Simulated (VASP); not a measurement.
# CdS (P1) in VASP: single point with PBE

Aim: the single point of CdS with PBE.

Everything below comes from runs of VASP 6.6.1. Logs are shortened: lines on timing, memory, paths and dates and some standing lists are left out, and cuts for length are marked.

## 1. The cell of the first run

The typed cell holds 12 atoms: a = 6.610 Å, b = 6.596 Å, c = 8.021 Å, α = 89.98°, β = 89.83°, γ = 120.02°.

## 2. Single point, PBE

Contents of INCAR:

```
SYSTEM = CdS
PREC = Accurate
ENCUT = 520
EDIFF = 1E-6
ISMEAR = 0
SIGMA = 0.1
LREAL = .FALSE.
LASPH = .TRUE.
NELM = 100
ALGO = Normal
ISIF = 2
LWAVE = .FALSE.
LCHARG = .FALSE.
GGA = PE
NBANDS = 66
```

Contents of KPOINTS:

```
Automatic mesh
0
G
  3 3 2
  0 0 0
```

Contents of POSCAR:

```
CdS
1.0
    6.6097755267      0.0030523314      0.0096464026
   -3.3023456200      5.7093008733      0.0011710646
    0.0114672449      0.0083596663      8.0211047815
Cd S
6 6
Direct
    0.6209392950      0.0003853021      0.3336955796
    0.6200501255      0.0001772105      0.8338694280
    0.9994223406      0.6200444192      0.1662172186
    0.9989968362      0.6200742154      0.6664112721
    0.3796552011      0.3795804720     -0.0004399240
    0.3795509681      0.3793194420      0.4996476784
    0.3703313104      0.0002907857      0.0846200476
    0.3701891921      0.0000790705      0.5842739055
    1.0005344800      0.3700422371      0.4166849620
    1.0003576140      0.3697068163      0.9166988593
    0.6300770373      0.6301014350      0.2491778481
    0.6298955999      0.6301985943      0.7491431248
```

Potentials or basis: VASP PAW PBE potentials, release 64 (Cd, S).

Command:

```console
$ cat potpaw_PBE.64/Cd/POTCAR potpaw_PBE.64/S/POTCAR > POTCAR
$ mpirun -np 1 vasp_std > vasp.out
```

OUTCAR:

```text
SYSTEM = CdS
   PREC = Accurate
   ENCUT = 520
   EDIFF = 1E-6
   ISMEAR = 0
   LREAL = .FALSE.
   LASPH = .TRUE.
   NELM = 100
   ISIF = 2
   GGA = PE

 ion  position               nearest neighbor table
   1  0.621  0.000  0.334-   9 2.56  11 2.56   7 2.60   8 2.60
   2  0.620  0.000  0.834-  12 2.57  10 2.57   7 2.60   8 2.60
   3  0.999  0.620  0.166-  11 2.56   7 2.56  10 2.60   9 2.60
   4  0.999  0.620  0.666-  12 2.56   8 2.56   9 2.60  10 2.60
   5  0.380  0.380  1.000-   7 2.56  10 2.56  12 2.60  11 2.60
   6  0.380  0.379  0.500-   8 2.56   9 2.56  11 2.60  12 2.60
   7  0.370  0.000  0.085-   3 2.56   5 2.56   2 2.60   1 2.60
   8  0.370  0.000  0.584-   6 2.56   4 2.56   2 2.60   1 2.60
   9  0.001  0.370  0.417-   1 2.56   6 2.56   4 2.60   3 2.60
  10  0.000  0.370  0.917-   5 2.56   2 2.57   3 2.60   4 2.60
  11  0.630  0.630  0.249-   3 2.56   1 2.56   6 2.60   5 2.60
  12  0.630  0.630  0.749-   4 2.56   2 2.57   5 2.60   6 2.60

  LATTYP: Found a triclinic cell.
 ALAT       =     6.6007718292
 B/A-ratio  =     0.9992126345
 C/A-ratio  =     1.2151787007
 COS(alpha) =     0.0003639105
 COS(beta)  =     0.0032570908
 COS(gamma) =     0.4982390986

  Lattice vectors:

 A1 = (   3.3074299067,   5.7123532047,   0.0108174672)
 A2 = (  -3.3023456200,   5.7093008733,   0.0011710646)
 A3 = (   0.0114672449,   0.0083596663,   8.0211047815)

Analysis of symmetry for initial positions (statically):
=====================================================================
 Subroutine PRICEL returns:
 Original cell was already a primitive cell.

 Routine SETGRP: Setting up the symmetry group for a
 triclinic supercell.

 Subroutine GETGRP returns: Found  1 space group operations
 (whereof  1 operations were pure point group operations)
 out of a pool of  2 trial point group operations.

The static configuration has the point symmetry C_1 .

Analysis of symmetry for dynamics (positions and initial velocities):
=====================================================================
 Subroutine PRICEL returns:
 Original cell was already a primitive cell.

 Routine SETGRP: Setting up the symmetry group for a
 triclinic supercell.

 Subroutine GETGRP returns: Found  1 space group operations
 (whereof  1 operations were pure point group operations)
 out of a pool of  2 trial point group operations.

The dynamic configuration has the point symmetry C_1 .

 Subroutine INISYM returns: Found  1 space group operations
 (whereof  1 operations are pure point group operations),
 and found     1 'primitive' translations

----------------------------------------------------------------------------------------

                                     Primitive cell

  volume of cell :     302.7739

  direct lattice vectors                    reciprocal lattice vectors
     6.609775527  0.003052331  0.009646403     0.151251117  0.087485987 -0.000307412
    -3.302345620  5.709300873  0.001171065    -0.000080596  0.175106213 -0.000182382
     0.011467245  0.008359666  8.021104782    -0.000181887 -0.000130778  0.124671502

  length of vectors
     6.609783271  6.595574609  8.021117335     0.174730629  0.175106327  0.124671703

  position of ions in fractional coordinates (direct lattice)
     0.620939295  0.000385302  0.333695580
     0.620050126  0.000177210  0.833869428
     0.999422341  0.620044419  0.166217219
     0.998996836  0.620074215  0.666411272
     0.379655201  0.379580472  0.999560076
     0.379550968  0.379319442  0.499647678
     0.370331310  0.000290786  0.084620048
     0.370189192  0.000079071  0.584273905
     0.000534480  0.370042237  0.416684962
     0.000357614  0.369706816  0.916698859
     0.630077037  0.630101435  0.249177848
     0.629895600  0.630198594  0.749143125

  ion indices of the primitive-cell ions
   primitive index   ion index
                 1           1
                 2           2
                 3           3
                 4           4
                 5           5
                 6           6
                 7           7
                 8           8
                 9           9
                10          10
                11          11
                12          12

----------------------------------------------------------------------------------------

 KPOINTS: Automatic mesh

Automatic generation of k-mesh.
 Grid dimensions read from file:
 generate k-points for:    3    3    2

 Generating k-lattice:

  Cartesian coordinates                     Fractional coordinates (reciprocal lattice)
     0.050417039  0.029161996 -0.000102471     0.333333333  0.000000000 -0.000000000
    -0.000026865  0.058368738 -0.000060794     0.000000000  0.333333333 -0.000000000
    -0.000090944 -0.000065389  0.062335751     0.000000000  0.000000000  0.500000000

  Length of vectors
     0.058243543  0.058368776  0.062335852

  Shift w.r.t. Gamma in fractional coordinates (k-lattice)
     0.000000000  0.000000000  0.000000000

 Subroutine IBZKPT returns following result:
 ===========================================

 Found     10 irreducible k-points:

 Following reciprocal coordinates:
            Coordinates               Weight
  0.000000  0.000000  0.000000      1.000000
  0.333333 -0.000000 -0.000000      2.000000
  0.000000  0.333333  0.000000      2.000000
  0.333333  0.333333 -0.000000      2.000000
 -0.333333  0.333333  0.000000      2.000000
  0.000000  0.000000  0.500000      1.000000
  0.333333 -0.000000  0.500000      2.000000
  0.000000  0.333333  0.500000      2.000000
  0.333333  0.333333  0.500000      2.000000
 -0.333333  0.333333  0.500000      2.000000
   k-points           NKPTS =     10   k-points in BZ     NKDIM =     10   number of bands    NBANDS=     66
   number of dos      NEDOS =    301   number of ions     NIONS =     12
   total plane-waves  NPLWV = 150000
   dimension x,y,z NGX =    50 NGY =   50 NGZ =   60
   dimension x,y,z NGXF=   100 NGYF=  100 NGZF=  120
   ions per type =               6   6
   NGX,Y,Z   is equivalent  to a cutoff of  12.58, 12.60, 12.44 a.u.
   NGXF,Y,Z  is equivalent  to a cutoff of  25.15, 25.21, 24.87 a.u.
 SYSTEM =  CdS
   PREC   = accura    normal or accurate (medium, high low for compatibility)
   ISTART =      0    job   : 0-new  1-cont  2-samecut
   ICHARG =      2    charge: 1-file 2-atom 10-const
   ISPIN  =      1    spin polarized calculation?
   LNONCOLLINEAR =      F non collinear calculations
   LSORBIT =      F    spin-orbit coupling
   LASPH  =      T    aspherical Exc in radial PAW
   ENCUT  =  520.0 eV  38.22 Ry    6.18 a.u.  12.29 12.26 14.91*2*pi/ulx,y,z
   NELM   =    100;   NELMIN=  2; NELMDL= -5     # of ELM steps
   EDIFF  = 0.1E-05   stopping-criterion for ELM
   LREAL  =      F    real-space projection
   EDIFFG = 0.1E-04   stopping-criterion for IOM
   NSW    =      0    number of steps for IOM
   IBRION =     -1    ionic relax: 0-MD 1-quasi-New 2-CG
   NFREE  =      0    steps in history (QN), initial steepest desc. (CG)
   ISIF   =      2    stress and relaxation
   ISYM   =      2    0-nonsym 1-usesym 2-fastsym
   POTIM  = 0.5000    time-step for ionic-motion
   TEBEG  =    0.0;   TEEND  =   0.0 temperature during run
   PSTRESS=    0.0 pullay stress
   NELECT =     108.0000    total number of electrons
   NUPDOWN=      -1.0000    fix difference up-down
   EMIN   =  10.00;   EMAX   =-10.00  energy-range for DOS
   EFERMI =   0.00;   METHOD = LEGACY
   ISMEAR =     0;   SIGMA  =   0.10  broadening in eV -4-tet -1-fermi 0-gaus
   EFERMI_NEDOS =   21; number of points for ismear=-14 and -15
   IALGO  =     38    algorithm
   IMIX   =      4    mixing-type and parameters
     AMIX     =   0.40;   BMIX     =  1.00
     AMIX_MAG =   1.60;   BMIX_MAG =  1.00
  volume/ion in A,a.u.               =      25.23       170.27
  Fermi-wavevector in a.u.,A,eV,Ry     =   1.161030  2.194028 18.340512  1.347990
  Thomas-Fermi vector in A             =   2.297606
   LORBIT       =      0    0 simple, 1 ext, 2 COOP (PROOUT), +10 PAW based schemes
   GGA     = PE    functional components
   LHFCALC =     F    Hartree Fock is set to
   AEXX    =    0.0000 exact exchange contribution
   IVDW    =     0    specifies the selected vdW correction
   LEPSILON=     F    determine dielectric tensor
   LRPA    =     F    only Hartree local field effects (RPA)
 non-spin polarized calculation
 Gauss-broadening in eV      SIGMA  =   0.10
  energy-cutoff  :      520.00
  volume of cell :      302.77
 maximum number of plane-waves:      8204
 NGX is ok and might be reduce to    50

 number of electron     107.9999961 magnetization

 Free energy of the ion-electron system (eV)
  ---------------------------------------------------
  ext. energy  EPLUGINS =         0.00000000
  ---------------------------------------------------
  free energy    TOTEN  =       -35.91835572 eV

  energy without entropy =      -35.91835572  energy(sigma->0) =      -35.91835572

 E-fermi :   1.5380     XC(G=0):  -9.1188

 val. band max:        1.0854008995   @ k =   0.0000   0.0000   0.0000
 cond. band min:       2.0497753480   @ k =   0.0000   0.0000   0.0000
 fundamental gap:      0.9643744485
 Fermi energy:         1.5379518839

 k-point     1 :       0.0000    0.0000    0.0000
  band No.  band energies     occupation
      1     -11.0427      2.00000
      2     -10.5560      2.00000
      3     -10.5491      2.00000
      4     -10.4321      2.00000
      5     -10.4308      2.00000
      6     -10.3306      2.00000
[... 58 lines left out ...]
     65       7.4957      0.00000
     66       7.6369      0.00000

 k-point     2 :       0.3333   -0.0000   -0.0000
  band No.  band energies     occupation
      1     -10.8832      2.00000
      2     -10.5485      2.00000
      3     -10.5228      2.00000
      4     -10.4985      2.00000
      5     -10.4660      2.00000
      6     -10.3858      2.00000
[... 610 lines left out ...]
     65       7.2785      0.00000
     66       7.5328      0.00000

------------------------ aborting loop because EDIFF is reached ----------------------------------------

  FORCE on cell =-STRESS in cart. coord.  units (eV):
  Direction    XX          YY          ZZ          XY          YZ          ZX
  --------------------------------------------------------------------------------------
  -------------------------------------------------------------------------------------
  Total        0.3794111      0.4780067      0.5250907     -0.0014398     -0.0325074     -0.0490362
  in kB        2.0077155      2.5294501      2.7786030     -0.0076190     -0.1720179     -0.2594830
  external PRESSURE =       2.4385895 kB  Pullay stress =       0.0000000 kB

 VOLUME and BASIS-vectors are now :
 -----------------------------------------------------------------------------
  energy-cutoff  :      520.00
  volume of cell :      302.77
      direct lattice vectors                 reciprocal lattice vectors
     6.609775527  0.003052331  0.009646403     0.151251117  0.087485987 -0.000307412
    -3.302345620  5.709300873  0.001171065    -0.000080596  0.175106213 -0.000182382
     0.011467245  0.008359666  8.021104782    -0.000181887 -0.000130778  0.124671502

 POSITION                                       TOTAL-FORCE (eV/Angst)
 -----------------------------------------------------------------------------------
      4.10682      0.00688      2.68260         0.006256     -0.002889      0.007901
      4.10737      0.00988      6.69454         0.010964      0.000085      0.001959
      4.56026      3.54446      1.34361         0.005251      0.004089      0.007278
      4.56309      3.54881      5.35572         0.015845      0.003798      0.002064
      1.26739      2.17665      8.02168        -0.005401     -0.006749      0.005744
      1.26183      2.17098      4.01183        -0.008097     -0.002969     -0.000655
      2.44782      0.00350      0.68232        -0.013027      0.003883     -0.013794
      2.45331      0.00647      4.69009        -0.009172     -0.000797     -0.008421
     -1.21370      2.11617      3.34271         0.001922     -0.013908     -0.001154
     -1.20802      2.11843      7.35337        -0.001240     -0.012874     -0.007977
      2.08671      3.60144      2.00550        -0.000087      0.013246      0.003156
      2.09093      3.60618      6.01577        -0.003215      0.015087      0.003899
 -----------------------------------------------------------------------------------
    total drift:                               -0.000368     -0.000057     -0.000119

  FREE ENERGIE OF THE ION-ELECTRON SYSTEM (eV)
  ---------------------------------------------------
  free  energy   TOTEN  =       -35.9183557195 eV

  energy  without entropy=      -35.9183557195  energy(sigma->0) =      -35.91835572
```

Wall time 4.2 min (1 thread of Intel Xeon Platinum 8259CL at 2.50GHz (Skylake/Cascade Lake), shared host); peak memory 0.44 GiB.

What came out:

* Free energy: -35.9184 eV
* Pressure: 0.2 GPa
* Largest force: 0.019 eV/Å
* Band gap on the k mesh: 0.96 eV

Forces in eV/Å, atoms in the order of the input:
```
Cd   0.006 -0.003  0.008
Cd   0.011  0.000  0.002
Cd   0.005  0.004  0.007
Cd   0.016  0.004  0.002
Cd  -0.005 -0.007  0.006
Cd  -0.008 -0.003 -0.001
S   -0.013  0.004 -0.014
S   -0.009 -0.001 -0.008
S    0.002 -0.014 -0.001
S   -0.001 -0.013 -0.008
S    0.000  0.013  0.003
S   -0.003  0.015  0.004
```
